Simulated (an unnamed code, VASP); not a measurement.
Two plane-wave programs on Sn2GeO3

Contents of INCAR:

```
SYSTEM = Sn2GeO3
  ALGO = Normal
  EDIFF = 1E-6
  ENCUT = 1340
  GGA = PE
  GGA_COMPAT = .FALSE.
  ISIF = 2
  ISMEAR = 0
  LASPH = .TRUE.
  LCHARG = .FALSE.
  LREAL = .FALSE.
  LWAVE = .FALSE.
  NBANDS = 72
  NELM = 120
  PREC = Accurate
  SIGMA = 0.1
```

The input KPOINTS:

```
k-points
0
G
  4 4 2
  0 0 0
```

POSCAR

```
Sn2GeO3
1.0
    3.7920761000      0.0000000000      0.0000000000
    0.0000000000      3.7920761000      0.0000000000
    0.0000000000      0.0000000000     14.7242394000
Sn Ge O
4 2 6
Direct
    0.0000000000      0.5000000000      0.9055480000
    0.0000000000      0.5000000000      0.2556770000
    0.5000000000      0.0000000000      0.0944520000
    0.5000000000      0.0000000000      0.7443230000
    0.0000000000      0.5000000000      0.5660160000
    0.5000000000      0.0000000000      0.4339840000
    0.5000000000      0.5000000000      0.8250970000
    0.5000000000      0.5000000000      0.1749030000
    0.5000000000      0.5000000000      0.5000000000
    0.0000000000      0.0000000000      0.8250970000
    0.0000000000      0.0000000000      0.1749030000
    0.0000000000      0.0000000000      0.5000000000
```

Input for the unnamed code:

```yaml
crystal:
  lattice:
    - [3.7920761, 0.0, 0.0]
    - [0.0, 3.7920761, 0.0]
    - [0.0, 0.0, 14.7242394]
  atoms:
    - { symbol: Sn, position: [0.0, 0.5, 0.905548] }
    - { symbol: Sn, position: [0.0, 0.5, 0.255677] }
    - { symbol: Sn, position: [0.5, 0.0, 0.094452] }
    - { symbol: Sn, position: [0.5, 0.0, 0.744323] }
    - { symbol: Ge, position: [0.0, 0.5, 0.566016] }
    - { symbol: Ge, position: [0.5, 0.0, 0.433984] }
    - { symbol: O, position: [0.5, 0.5, 0.825097] }
    - { symbol: O, position: [0.5, 0.5, 0.174903] }
    - { symbol: O, position: [0.5, 0.5, 0.5] }
    - { symbol: O, position: [0.0, 0.0, 0.825097] }
    - { symbol: O, position: [0.0, 0.0, 0.174903] }
    - { symbol: O, position: [0.0, 0.0, 0.5] }
basis:
  ecutwfc: 420
kpoints:
  mp_grid: { grid: [4, 4, 2] }
hamiltonian:
  xc: pbe
scf:
  occupations: { method: gaussian, width: 0.1 }
  lower_state_search: "off"
output:
  forces: true
  stress: true
  eigenvalues: true
```

Alike in both runs: task single point; functional PBE; k mesh 4 × 4 × 2; occupations gaussian, width 0.1 eV; no spin polarisation.

```csv
,VASP,unnamed code
version,VASP 6.6.1,unnamed code
potentials or method,"VASP PAW PBE potentials, release 64 (Sn_d, Ge_d, O_h)","scalar-relativistic, plane waves, PAW"
plane-wave cutoff (eV),1340,420
valence electrons in the cell,120,120
```

```tsv
	VASP	unnamed code	unnamed code less VASP
gap on the k mesh at the Fermi level (eV)	0.90	0.89	-0.006
least direct gap on the mesh (eV)	1.49	1.52	+0.025
pressure (GPa)	0.2	0.1	-0.13
traceless stress, the component that is largest in VASP (GPa)	0.05	0.02	-0.029
rms of the force components (eV/Å)	0.026	0.008	-0.0185
```

Atom by atom the forces differ by 0.028 eV/Å (rms over components). The functional is the same, so the differences come from potentials, cutoffs and numerics.

Time and hardware:

|  | unnamed code | VASP |
| --- | --- | --- |
| wall time | 3.3 s | not given |
| run on | 4 threads | 1 core |
| processor | Arm Neoverse V2 | AMD EPYC 7R32 (Zen 2) |
| launch command | `dft run input.yaml --threads 4 --pin off --max-ram 8192MiB --backend cpu --events-out ev --progress --plain --runs-dir out` | `mpirun -np 1 vasp_std > vasp.out` |

Each time is that of a single run on a host shared with other jobs, which can slow it. A run may also have computed things that aren't shown. The unnamed code was a development build. These times show the scale of the cost.
